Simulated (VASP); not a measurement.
# Os (Im-3m) in VASP: single point with PBEsol

Aim: the single point of Os with PBEsol.

All numbers are computed with VASP 6.6.1; they aren't measurements. Logs are shortened: lines on timing, memory, paths and dates and some standing lists are left out, and cuts for length are marked.

**1. The cell of the first run**

Symmetry: Im-3m, No. 229, cubic system. The conventional cell has a = 2.955 Å, b = 2.955 Å, c = 2.955 Å, α = 90.00°, β = 90.00°, γ = 90.00°. Os (site symmetry m-3m) has 14 Os at 2.56 to 2.95 Å within 3.4 Å.

This isn't the form of Os at room conditions, which is hcp.

**2. Single point, PBEsol**

INCAR

```
SYSTEM = Os
  ALGO = Normal
  EDIFF = 1E-6
  ENCUT = 600
  GGA = PS
  GGA_COMPAT = .FALSE.
  ISIF = 2
  ISMEAR = 0
  LASPH = .TRUE.
  LCHARG = .FALSE.
  LREAL = .FALSE.
  LWAVE = .FALSE.
  NBANDS = 10
  NELM = 120
  PREC = Accurate
  SIGMA = 0.1
```

KPOINTS

```
k-points
0
G
  8 8 8
  0 0 0
```

POSCAR

```
Os
1.0
   -1.4774430132      1.4774430132      1.4774430132
    1.4774430132     -1.4774430132      1.4774430132
    1.4774430132      1.4774430132     -1.4774430132
Os
1
Direct
    0.0000000000      0.0000000000      0.0000000000
```

Potentials or basis: VASP PAW PBE potentials, release 64 (Os).

Started as:

```
$ cat potpaw_PBE.64/Os/POTCAR > POTCAR
$ mpirun -np 1 vasp_std > vasp.out
```

OUTCAR:

```text
SYSTEM = Os
   EDIFF = 1E-6
   ENCUT = 600
   GGA = PS
   ISIF = 2
   ISMEAR = 0
   LASPH = .TRUE.
   LREAL = .FALSE.
   NELM = 120
   PREC = Accurate

 ion  position               nearest neighbor table
   1  0.000  0.000  0.000-

  LATTYP: Found a body centered cubic cell.
 ALAT       =     2.9548860264

  Lattice vectors:

 A1 = (  -1.4774430132,   1.4774430132,   1.4774430132)
 A2 = (   1.4774430132,  -1.4774430132,   1.4774430132)
 A3 = (   1.4774430132,   1.4774430132,  -1.4774430132)

Analysis of symmetry for initial positions (statically):
=====================================================================
 Subroutine PRICEL returns:
 Original cell was already a primitive cell.

 Routine SETGRP: Setting up the symmetry group for a
 body centered cubic supercell.

 Subroutine GETGRP returns: Found 48 space group operations
 (whereof 48 operations were pure point group operations)
 out of a pool of 48 trial point group operations.

The static configuration has the point symmetry O_h .

Analysis of symmetry for dynamics (positions and initial velocities):
=====================================================================
 Subroutine PRICEL returns:
 Original cell was already a primitive cell.

 Routine SETGRP: Setting up the symmetry group for a
 body centered cubic supercell.

 Subroutine GETGRP returns: Found 48 space group operations
 (whereof 48 operations were pure point group operations)
 out of a pool of 48 trial point group operations.

The dynamic configuration has the point symmetry O_h .

 Subroutine INISYM returns: Found 48 space group operations
 (whereof 48 operations are pure point group operations),
 and found     1 'primitive' translations

----------------------------------------------------------------------------------------

                                     Primitive cell

  volume of cell :      12.9001

  direct lattice vectors                    reciprocal lattice vectors
    -1.477443013  1.477443013  1.477443013     0.000000000  0.338422528  0.338422528
     1.477443013 -1.477443013  1.477443013     0.338422528  0.000000000  0.338422528
     1.477443013  1.477443013 -1.477443013     0.338422528  0.338422528  0.000000000

  length of vectors
     2.559006364  2.559006364  2.559006364     0.478601729  0.478601729  0.478601729

  position of ions in fractional coordinates (direct lattice)
     0.000000000  0.000000000  0.000000000
[... 79 lines left out ...]
   NSW    =      0    number of steps for IOM
   IBRION =     -1    ionic relax: 0-MD 1-quasi-New 2-CG
   NFREE  =      0    steps in history (QN), initial steepest desc. (CG)
   ISIF   =      2    stress and relaxation
   ISYM   =      2    0-nonsym 1-usesym 2-fastsym
   POTIM  = 0.5000    time-step for ionic-motion
   TEBEG  =    0.0;   TEEND  =   0.0 temperature during run
   PSTRESS=    0.0 pullay stress
   NELECT =       8.0000    total number of electrons
   NUPDOWN=      -1.0000    fix difference up-down
   EMIN   =  10.00;   EMAX   =-10.00  energy-range for DOS
   EFERMI =   0.00;   METHOD = LEGACY
   ISMEAR =     0;   SIGMA  =   0.10  broadening in eV -4-tet -1-fermi 0-gaus
   EFERMI_NEDOS =   21; number of points for ismear=-14 and -15
   IALGO  =     38    algorithm
   IMIX   =      4    mixing-type and parameters
     AMIX     =   0.40;   BMIX     =  1.00
     AMIX_MAG =   1.60;   BMIX_MAG =  1.00
  volume/ion in A,a.u.               =      12.90        87.05
  Fermi-wavevector in a.u.,A,eV,Ry     =   1.396071  2.638191 26.517939  1.949014
  Thomas-Fermi vector in A             =   2.519461
   LORBIT       =      0    0 simple, 1 ext, 2 COOP (PROOUT), +10 PAW based schemes
   GGA     = PS    functional components
   LHFCALC =     F    Hartree Fock is set to
   AEXX    =    0.0000 exact exchange contribution
   IVDW    =     0    specifies the selected vdW correction
   LEPSILON=     F    determine dielectric tensor
   LRPA    =     F    only Hartree local field effects (RPA)
 non-spin polarized calculation
 Gauss-broadening in eV      SIGMA  =   0.10
  energy-cutoff  :      600.00
  volume of cell :       12.90
 maximum number of plane-waves:       456
   NGX = 11   NGY = 11   NGZ = 11

 number of electron       7.9999999 magnetization

 Free energy of the ion-electron system (eV)
  ---------------------------------------------------
  ext. energy  EPLUGINS =         0.00000000
  ---------------------------------------------------
  free energy    TOTEN  =       -11.10692257 eV

  energy without entropy =      -11.10103419  energy(sigma->0) =      -11.10397838

 E-fermi :  10.9735     XC(G=0): -14.6070

 val. band max:       10.8293963346   @ k =   0.1250   0.1250   0.1250
 cond. band min:      11.0093786285   @ k =  -0.3750   0.5000   0.2500
 fundamental gap:      0.1799822939
 Fermi energy:        10.9735150364

 k-point     1 :       0.0000    0.0000    0.0000
  band No.  band energies     occupation
      1      -1.1649      2.00000
      2       6.9593      2.00000
      3       6.9593      2.00000
      4       6.9593      2.00000
      5      10.7871      1.99162
      6      10.7871      1.99162
      7      27.1930      0.00000
      8      27.1930      0.00000
      9      27.1930      0.00000
     10      40.8529      0.00000
[... 287 lines left out ...]
 k-point    24 :      -0.3750    0.3750    0.2500
  band No.  band energies     occupation
      1       3.8759      2.00000
      2       4.5843      2.00000
      3       7.9453      2.00000
      4       8.9195      2.00000
      5      12.4183      0.00000
      6      14.1012      0.00000
      7      25.0178      0.00000
      8      27.9968      0.00000
      9      29.5097      0.00000
     10      33.4648      0.00000

 [... further k-points ...]

------------------------ aborting loop because EDIFF is reached ----------------------------------------

  FORCE on cell =-STRESS in cart. coord.  units (eV):
  Direction    XX          YY          ZZ          XY          YZ          ZX
  --------------------------------------------------------------------------------------
  -------------------------------------------------------------------------------------
  Total        4.4324536      4.4324536      4.4324536      0.0000000      0.0000000     -0.0000000
  in kB      550.5066523    550.5066523    550.5066523      0.0000000      0.0000000     -0.0000000
  external PRESSURE =     550.5066523 kB  Pullay stress =       0.0000000 kB

 VOLUME and BASIS-vectors are now :
 -----------------------------------------------------------------------------
  energy-cutoff  :      600.00
  volume of cell :       12.90
      direct lattice vectors                 reciprocal lattice vectors
    -1.477443013  1.477443013  1.477443013     0.000000000  0.338422528  0.338422528
     1.477443013 -1.477443013  1.477443013     0.338422528  0.000000000  0.338422528
     1.477443013  1.477443013 -1.477443013     0.338422528  0.338422528  0.000000000

 POSITION                                       TOTAL-FORCE (eV/Angst)
 -----------------------------------------------------------------------------------
      0.00000      0.00000      0.00000         0.000000      0.000000      0.000000
 -----------------------------------------------------------------------------------
    total drift:                                0.000000     -0.000000     -0.000000

  FREE ENERGIE OF THE ION-ELECTRON SYSTEM (eV)
  ---------------------------------------------------
  free  energy   TOTEN  =       -11.1069225665 eV

  energy  without entropy=      -11.1010341859  energy(sigma->0) =      -11.10397838
```

OSZICAR:

```text
N       E                     dE             d eps       ncg     rms          rms(c)
DAV:   1     0.397421762297E+02    0.39742E+02   -0.46106E+03   580   0.860E+02
DAV:   2    -0.104821206699E+02   -0.50224E+02   -0.47376E+02   610   0.205E+02
DAV:   3    -0.117126252644E+02   -0.12305E+01   -0.12213E+01   676   0.317E+01
DAV:   4    -0.117156853807E+02   -0.30601E-02   -0.30598E-02   642   0.161E+00
DAV:   5    -0.117156963058E+02   -0.10925E-04   -0.10925E-04   638   0.937E-02    0.223E+01
DAV:   6    -0.112695181330E+02    0.44618E+00   -0.38510E-01   702   0.483E+00    0.114E+01
DAV:   7    -0.111107711146E+02    0.15875E+00   -0.35914E-01   718   0.445E+00    0.747E-01
DAV:   8    -0.111071122111E+02    0.36589E-02   -0.59890E-03   656   0.834E-01    0.379E-02
DAV:   9    -0.111069449654E+02    0.16725E-03   -0.83064E-05   644   0.111E-01    0.181E-02
DAV:  10    -0.111069225036E+02    0.22462E-04   -0.89254E-06   658   0.432E-02    0.342E-03
DAV:  11    -0.111069225665E+02   -0.62923E-07   -0.12437E-07   328   0.287E-03
   1 F= -.11106923E+02 E0= -.11103978E+02  d E =-.588838E-02
```

Run time: 3.6 s. Hardware: 1 thread of AMD EPYC 7R13 (Zen 3), shared host; peak memory 0.1 GiB.

Results:

```yaml
Free_energy: -11.1069 eV
Pressure: 55.1 GPa
Band_gap_on_the_k_mesh: zero (bands 4 and 5 overlap by 4.98 eV)
```

Levels at points of the mesh, in eV from the Fermi level:
```csv
k point,band 2,band 3,band 4,band 5,band 6,band 7
"(0.00, 0.00, 0.00)",-4.01,-4.01,-4.01,-0.19,-0.19,16.22
"(0.50, 0.00, 0.00)",-6.47,-0.31,-0.28,0.65,3.91,10.55
"(0.50, 0.50, 0.50)",-8.77,2.87,2.87,2.87,8.43,8.43
```

Caveat: the k points lie up to 0.38 Å⁻¹ apart, too coarse for converged energies and pressures of a metal; the PAW data sets were made with another functional, which shifts forces and pressure a little; spin-orbit coupling is left out, which moves the levels of the heavy elements.

The gap in the log of VASP goes by the Fermi energy; the results here count the filled bands.